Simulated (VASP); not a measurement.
# GaAs (Pmm2) in VASP: single point with PBE

Aim: the single point of GaAs with PBE.

All numbers are computed with VASP 6.6.1; they aren't measurements. Logs are shortened: lines on timing, memory, paths and dates and some standing lists are left out, and cuts for length are marked.

### Step 1. The cell of the first run

The typed cell holds 2 atoms: a = 2.699 Å, b = 5.449 Å, c = 2.744 Å, α = 90.00°, β = 90.00°, γ = 90.00°.

### Step 2. Single point, PBE

Contents of INCAR:

```
SYSTEM = GaAs
ALGO = Normal
EDIFF = 1E-6
ENCUT = 520
GGA = PE
ISIF = 2
ISMEAR = 0
LASPH = .TRUE.
LCHARG = .TRUE.
LELF = .TRUE.
LREAL = .FALSE.
LVHAR = .TRUE.
LWAVE = .FALSE.
NBANDS = 16
NELM = 80
PREC = Accurate
SIGMA = 0.15
```

Contents of KPOINTS:

```
k-points
0
G
  22 12 22
  0 0 0
```

Contents of POSCAR:

```
GaAs
1.0
    2.6990449059      0.0000000000      0.0000000000
    0.0000000000      5.4493498115      0.0000000000
    0.0000000000      0.0000000000      2.7443774879
Ga As
1 1
Direct
    0.0000000000      0.5000000000      0.8247705927
    0.0000000000      0.0000000000      0.8252294073
```

Potentials or basis: VASP PAW PBE potentials, release 64 (Ga_d, As).

On the command line:

```
$ cat potpaw_PBE.64/Ga_d/POTCAR potpaw_PBE.64/As/POTCAR > POTCAR
$ mpirun -np 1 vasp_std > vasp.out
```

OUTCAR:

```text
SYSTEM = GaAs
   EDIFF = 1E-6
   ENCUT = 520
   GGA = PE
   ISIF = 2
   ISMEAR = 0
   LASPH = .TRUE.
   LREAL = .FALSE.
   NELM = 80
   PREC = Accurate

 ion  position               nearest neighbor table
   1  0.000  0.500  0.825-   2 2.72   2 2.72
   2  0.000  0.000  0.825-   1 2.72   1 2.72

  LATTYP: Found a simple orthorhombic cell.
 ALAT       =     2.6990449059
 B/A-ratio  =     1.0167957865
 C/A-ratio  =     2.0189919032

  Lattice vectors:

 A1 = (  -2.6990449059,   0.0000000000,   0.0000000000)
 A2 = (   0.0000000000,   0.0000000000,   2.7443774879)
 A3 = (   0.0000000000,   5.4493498115,   0.0000000000)

Analysis of symmetry for initial positions (statically):
=====================================================================
 Subroutine PRICEL returns:
 Original cell was already a primitive cell.

 Routine SETGRP: Setting up the symmetry group for a
 simple orthorhombic supercell.

 Subroutine GETGRP returns: Found  4 space group operations
 (whereof  4 operations were pure point group operations)
 out of a pool of  8 trial point group operations.

The static configuration has the point symmetry C_2v.

Analysis of symmetry for dynamics (positions and initial velocities):
=====================================================================
 Subroutine PRICEL returns:
 Original cell was already a primitive cell.

 Routine SETGRP: Setting up the symmetry group for a
 simple orthorhombic supercell.

 Subroutine GETGRP returns: Found  4 space group operations
 (whereof  4 operations were pure point group operations)
 out of a pool of  8 trial point group operations.

The dynamic configuration has the point symmetry C_2v.

 Subroutine INISYM returns: Found  4 space group operations
 (whereof  4 operations are pure point group operations),
 and found     1 'primitive' translations

----------------------------------------------------------------------------------------

                                     Primitive cell

  volume of cell :      40.3644

  direct lattice vectors                    reciprocal lattice vectors
     2.699044906  0.000000000  0.000000000     0.370501431  0.000000000  0.000000000
     0.000000000  5.449349812  0.000000000     0.000000000  0.183508131  0.000000000
     0.000000000  0.000000000  2.744377488     0.000000000  0.000000000  0.364381359

  length of vectors
     2.699044906  5.449349812  2.744377488     0.370501431  0.183508131  0.364381359

  position of ions in fractional coordinates (direct lattice)
     0.000000000  0.500000000  0.824770593
     0.000000000  0.000000000  0.825229407

  ion indices of the primitive-cell ions
   primitive index   ion index
                 1           1
                 2           2

----------------------------------------------------------------------------------------

 KPOINTS: k-points

Automatic generation of k-mesh.
 Grid dimensions read from file:
 generate k-points for:   22   12   22

 Generating k-lattice:

  Cartesian coordinates                     Fractional coordinates (reciprocal lattice)
     0.016840974  0.000000000  0.000000000     0.045454545  0.000000000  0.000000000
     0.000000000  0.015292344  0.000000000     0.000000000  0.083333333  0.000000000
     0.000000000  0.000000000  0.016562789     0.000000000  0.000000000  0.045454545

  Length of vectors
     0.016840974  0.015292344  0.016562789

  Shift w.r.t. Gamma in fractional coordinates (k-lattice)
     0.000000000  0.000000000  0.000000000

 Subroutine IBZKPT returns following result:
 ===========================================

 Found   1008 irreducible k-points:

 Following reciprocal coordinates:
            Coordinates               Weight
  0.000000  0.000000  0.000000      1.000000
  0.045455  0.000000  0.000000      2.000000
  0.090909  0.000000  0.000000      2.000000
  0.136364  0.000000  0.000000      2.000000
  0.181818  0.000000  0.000000      2.000000
  0.227273  0.000000  0.000000      2.000000
[... 16 lines left out ...]
  0.454545  0.083333  0.000000      4.000000
  0.500000  0.083333  0.000000      2.000000
 [... further k-points ...]
   k-points           NKPTS =   1008   k-points in BZ     NKDIM =   1008   number of bands    NBANDS=     16
   number of dos      NEDOS =    301   number of ions     NIONS =      2
   total plane-waves  NPLWV =  16800
   dimension x,y,z NGX =    20 NGY =   42 NGZ =   20
   dimension x,y,z NGXF=    40 NGYF=   84 NGZF=   40
   ions per type =               1   1
   NGX,Y,Z   is equivalent  to a cutoff of  12.32, 12.81, 12.12 a.u.
   NGXF,Y,Z  is equivalent  to a cutoff of  24.64, 25.63, 24.23 a.u.
 SYSTEM =  GaAs
   PREC   = accura    normal or accurate (medium, high low for compatibility)
   ISTART =      0    job   : 0-new  1-cont  2-samecut
   ICHARG =      2    charge: 1-file 2-atom 10-const
   ISPIN  =      1    spin polarized calculation?
   LNONCOLLINEAR =      F non collinear calculations
   LSORBIT =      F    spin-orbit coupling
   LASPH  =      T    aspherical Exc in radial PAW
   ENCUT  =  520.0 eV  38.22 Ry    6.18 a.u.   5.02 10.13  5.10*2*pi/ulx,y,z
   NELM   =     80;   NELMIN=  2; NELMDL= -5     # of ELM steps
   EDIFF  = 0.1E-05   stopping-criterion for ELM
   LREAL  =      F    real-space projection
   EDIFFG = 0.1E-04   stopping-criterion for IOM
   NSW    =      0    number of steps for IOM
   IBRION =     -1    ionic relax: 0-MD 1-quasi-New 2-CG
   NFREE  =      0    steps in history (QN), initial steepest desc. (CG)
   ISIF   =      2    stress and relaxation
   ISYM   =      2    0-nonsym 1-usesym 2-fastsym
   POTIM  = 0.5000    time-step for ionic-motion
   TEBEG  =    0.0;   TEEND  =   0.0 temperature during run
   PSTRESS=    0.0 pullay stress
   NELECT =      18.0000    total number of electrons
   NUPDOWN=      -1.0000    fix difference up-down
   EMIN   =  10.00;   EMAX   =-10.00  energy-range for DOS
   EFERMI =   0.00;   METHOD = LEGACY
   ISMEAR =     0;   SIGMA  =   0.15  broadening in eV -4-tet -1-fermi 0-gaus
   EFERMI_NEDOS =   21; number of points for ismear=-14 and -15
   IALGO  =     38    algorithm
   IMIX   =      4    mixing-type and parameters
     AMIX     =   0.40;   BMIX     =  1.00
     AMIX_MAG =   1.60;   BMIX_MAG =  1.00
  volume/ion in A,a.u.               =      20.18       136.20
  Fermi-wavevector in a.u.,A,eV,Ry     =   1.250737  2.363551 21.284191  1.564344
  Thomas-Fermi vector in A             =   2.384718
   LORBIT       =      0    0 simple, 1 ext, 2 COOP (PROOUT), +10 PAW based schemes
   GGA     = PE    functional components
   LHFCALC =     F    Hartree Fock is set to
   AEXX    =    0.0000 exact exchange contribution
   IVDW    =     0    specifies the selected vdW correction
   LEPSILON=     F    determine dielectric tensor
   LRPA    =     F    only Hartree local field effects (RPA)
 non-spin polarized calculation
 Gauss-broadening in eV      SIGMA  =   0.15
  energy-cutoff  :      520.00
  volume of cell :       40.36
 maximum number of plane-waves:      1108
   NGX = 11   NGY = 21   NGZ = 11

 number of electron      18.0000005 magnetization

 Free energy of the ion-electron system (eV)
  ---------------------------------------------------
  ext. energy  EPLUGINS =         0.00000000
  ---------------------------------------------------
  free energy    TOTEN  =        -7.44942098 eV

  energy without entropy =       -7.44057667  energy(sigma->0) =       -7.44499883

 E-fermi :   5.1266     XC(G=0): -10.4704

 val. band max:        5.1218325322   @ k =   0.2273   0.4167   0.3636
 cond. band min:       5.1289928433   @ k =   0.2273   0.5000   0.3636
 fundamental gap:      0.0071603111
 Fermi energy:         5.1265789202

 k-point     1 :       0.0000    0.0000    0.0000
  band No.  band energies     occupation
      1      -9.9838      2.00000
      2      -9.8831      2.00000
      3      -9.5612      2.00000
      4      -9.5464      2.00000
      5      -9.4865      2.00000
      6      -8.4739      2.00000
[... 8 lines left out ...]
     15      16.3081      0.00000
     16      17.0246      0.00000

 k-point     2 :       0.0455    0.0000    0.0000
  band No.  band energies     occupation
      1      -9.9775      2.00000
      2      -9.8790      2.00000
      3      -9.5609      2.00000
      4      -9.5507      2.00000
      5      -9.4895      2.00000
      6      -8.4358      2.00000
[... 8 lines left out ...]
     15      15.8709      0.00000
     16      17.2603      0.00000

 k-point     3 :       0.0909    0.0000    0.0000
  band No.  band energies     occupation
      1      -9.9602      2.00000
      2      -9.8662      2.00000
      3      -9.5633      2.00000
      4      -9.5598      2.00000
      5      -9.4983      2.00000
      6      -8.3211      2.00000
[... 8 lines left out ...]
     15      16.1216      0.00000
     16      18.0336      0.00000

 k-point     4 :       0.1364    0.0000    0.0000
  band No.  band energies     occupation
      1      -9.9371      2.00000
      2      -9.8428      2.00000
      3      -9.5830      2.00000
      4      -9.5582      2.00000
      5      -9.5121      2.00000
      6      -8.1303      2.00000
[... 8 lines left out ...]
     15      16.4807      0.00000
     16      16.5252      0.00000

 k-point     5 :       0.1818    0.0000    0.0000
  band No.  band energies     occupation
      1      -9.9145      2.00000
      2      -9.8069      2.00000
      3      -9.6079      2.00000
      4      -9.5561      2.00000
      5      -9.5298      2.00000
      6      -7.8642      2.00000
[... 8 lines left out ...]
     15      16.3413      0.00000
     16      16.8087      0.00000

 k-point     6 :       0.2273    0.0000    0.0000
  band No.  band energies     occupation
      1      -9.8959      2.00000
      2      -9.7603      2.00000
      3      -9.6360      2.00000
      4      -9.5537      2.00000
      5      -9.5499      2.00000
      6      -7.5259      2.00000
[... 8 lines left out ...]
     15      16.7128      0.00000
     16      17.1693      0.00000

 k-point     7 :       0.2727    0.0000    0.0000
  band No.  band energies     occupation
      1      -9.8812      2.00000
      2      -9.7086      2.00000
      3      -9.6649      2.00000
      4      -9.5707      2.00000
      5      -9.5512      2.00000
      6      -7.1213      2.00000
[... 8 lines left out ...]
     15      17.1469      0.00000
     16      17.5848      0.00000

 k-point     8 :       0.3182    0.0000    0.0000
  band No.  band energies     occupation
      1      -9.8696      2.00000
      2      -9.6923      2.00000
      3      -9.6576      2.00000
      4      -9.5906      2.00000
      5      -9.5488      2.00000
      6      -6.6617      2.00000
[... 8 lines left out ...]
     15      17.6266      0.00000
     16      18.0614      0.00000

 k-point     9 :       0.3636    0.0000    0.0000
  band No.  band energies     occupation
      1      -9.8607      2.00000
      2      -9.7160      2.00000
      3      -9.6126      2.00000
      4      -9.6080      2.00000
      5      -9.5467      2.00000
      6      -6.1689      2.00000
[... 8 lines left out ...]
     15      18.1240      0.00000
     16      18.5969      0.00000
[... 172 lines left out ...]
 k-point    19 :       0.2727    0.0833    0.0000
  band No.  band energies     occupation
      1      -9.8809      2.00000
      2      -9.7067      2.00000
      3      -9.6651      2.00000
      4      -9.5707      2.00000
      5      -9.5512      2.00000
      6      -7.1118      2.00000
[... 8 lines left out ...]
     15      17.0775      0.00000
     16      18.0284      0.00000

 k-point    20 :       0.3182    0.0833    0.0000
  band No.  band energies     occupation
      1      -9.8693      2.00000
      2      -9.6928      2.00000
      3      -9.6557      2.00000
      4      -9.5906      2.00000
      5      -9.5488      2.00000
      6      -6.6527      2.00000
[... 8 lines left out ...]
     15      17.5575      0.00000
     16      18.4487      0.00000

 k-point    21 :       0.3636    0.0833    0.0000
  band No.  band energies     occupation
      1      -9.8603      2.00000
      2      -9.7163      2.00000
      3      -9.6110      2.00000
      4      -9.6080      2.00000
      5      -9.5467      2.00000
      6      -6.1608      2.00000
[... 8 lines left out ...]
     15      18.0556      0.00000
     16      18.8739      0.00000

 k-point    22 :       0.4091    0.0833    0.0000
  band No.  band energies     occupation
      1      -9.8539      2.00000
      2      -9.7346      2.00000
      3      -9.6215      2.00000
      4      -9.5760      2.00000
      5      -9.5451      2.00000
      6      -5.6798      2.00000
[... 8 lines left out ...]
     15      18.5254      0.00000
     16      19.2181      0.00000

 k-point    23 :       0.4545    0.0833    0.0000
  band No.  band energies     occupation
      1      -9.8501      2.00000
      2      -9.7460      2.00000
      3      -9.6300      2.00000
      4      -9.5539      2.00000
      5      -9.5440      2.00000
      6      -5.2959      2.00000
[... 8 lines left out ...]
     15      18.8902      0.00000
     16      19.3545      0.00000

 k-point    24 :       0.5000    0.0833    0.0000
  band No.  band energies     occupation
      1      -9.8488      2.00000
      2      -9.7500      2.00000
      3      -9.6329      2.00000
      4      -9.5463      2.00000
      5      -9.5437      2.00000
      6      -5.1415      2.00000
[... 8 lines left out ...]
     15      19.0368      0.00000
     16      19.3524      0.00000

 [... further k-points ...]
[... 5 lines left out ...]
  --------------------------------------------------------------------------------------
  -------------------------------------------------------------------------------------
  Total        0.3725999      0.0345882     -0.3144434      0.0000000      0.0000000      0.0000000
  in kB       14.7895410      1.3729022    -12.4811441      0.0000000      0.0000000      0.0000000
  external PRESSURE =       1.2270997 kB  Pullay stress =       0.0000000 kB

 VOLUME and BASIS-vectors are now :
 -----------------------------------------------------------------------------
  energy-cutoff  :      520.00
  volume of cell :       40.36
      direct lattice vectors                 reciprocal lattice vectors
     2.699044906  0.000000000  0.000000000     0.370501431  0.000000000  0.000000000
     0.000000000  5.449349812  0.000000000     0.000000000  0.183508131  0.000000000
     0.000000000  0.000000000  2.744377488     0.000000000  0.000000000  0.364381359

 POSITION                                       TOTAL-FORCE (eV/Angst)
 -----------------------------------------------------------------------------------
      0.00000      2.72467      2.26348         0.000000      0.000000      0.000168
      0.00000      0.00000      2.26474         0.000000      0.000000     -0.000168
 -----------------------------------------------------------------------------------
    total drift:                                0.000000      0.000000      0.000022

  FREE ENERGIE OF THE ION-ELECTRON SYSTEM (eV)
  ---------------------------------------------------
  free  energy   TOTEN  =        -7.4494209823 eV

  energy  without entropy=       -7.4405766707  energy(sigma->0) =       -7.44499883
```

Run time: 3.2 min. Hardware: 1 thread of Intel Xeon 6975P-C (Granite Rapids), shared host; peak memory 0.71 GiB.

Results:

```
Free energy            : -7.4494 eV
Pressure               : 0.1 GPa
Band gap on the k mesh : zero (band 9 reaches 9.93 eV, above the bottom of band 10 at 3.23 eV)
```

Stress tensor (GPa, compression positive):
```
 1.48  0.00  0.00
 0.00  0.14  0.00
 0.00  0.00 -1.25
```

Levels at points of the mesh, in eV from the Fermi level:
| k point | band 7 | band 8 | band 9 | band 10 | band 11 | band 12 |
| --- | --- | --- | --- | --- | --- | --- |
| (0.00, 0.00, 0.00) | -7.89 | -5.50 | 4.77 | 5.34 | 6.57 | 9.36 |
| (0.50, 0.00, 0.00) | -5.94 | -3.44 | -2.52 | -1.81 | 3.49 | 7.11 |
| (0.00, 0.50, 0.00) | -9.54 | -0.98 | 0.34 | 4.93 | 5.50 | 9.58 |
| (0.50, 0.50, 0.00) | -5.57 | -5.40 | -2.93 | 2.23 | 3.92 | 7.23 |
| (0.00, 0.00, 0.50) | -5.91 | -3.72 | -2.72 | -1.81 | 3.41 | 7.48 |
| (0.50, 0.00, 0.50) | -3.38 | -3.12 | 0.02 | 1.25 | 1.29 | 1.48 |
| (0.00, 0.50, 0.50) | -5.65 | -5.53 | -2.96 | 2.01 | 3.69 | 7.37 |
| (0.50, 0.50, 0.50) | -3.13 | -2.86 | -1.62 | 0.34 | 0.54 | 3.87 |
